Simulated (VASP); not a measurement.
A run of VASP 6.6.1 is set up as follows.

The input INCAR:

```
SYSTEM = W
PREC = Accurate
ENCUT = 520
EDIFF = 1E-6
ISMEAR = 1
SIGMA = 0.1
LREAL = .False.
LASPH = .True.
NELM = 150
ALGO = Normal
ISIF = 2
LWAVE = .False.
LCHARG = .False.
MAGMOM = 0 0 0
LORBIT = 11
LSORBIT = .True.
GGA_COMPAT = .False.
LORBMOM = .True.
LMAXMIX = 4
GGA = PS
NBANDS = 25
```

KPOINTS

```
Automatic mesh
0
Gamma
  24 24 24
  0 0 0
```

File POSCAR:

```
W
1.0
   -1.5772252710      1.5772252710      1.5772252710
    1.5772252710     -1.5772252710      1.5772252710
    1.5772252710      1.5772252710     -1.5772252710
W
1
Direct
    0.0000000000      0.0000000000      0.0000000000
```

Potentials or basis: VASP PAW PBE potentials, release 64 (W_sv).

Launch:

```sh
$ cat potpaw_PBE.64/W_sv/POTCAR > POTCAR
$ mpirun -np 1 vasp_ncl > vasp.out
```

Question: Predict the net moment.

Answer: 0.00 μB per cell.

Question: Estimate the pressure.

Answer: 1.5 GPa.

Moments on the atoms (μB; x, y, z):
```
W   0.00 0.00 0.00
```

Caveat: the PAW data sets were made with another functional, which shifts forces and pressure a little.

Cost: the PBEsol single point with spin-orbit coupling behind this took 5.8 min (wall time) on one MPI rank of Intel Xeon 8259CL. The host was shared with other jobs, which can slow a run.
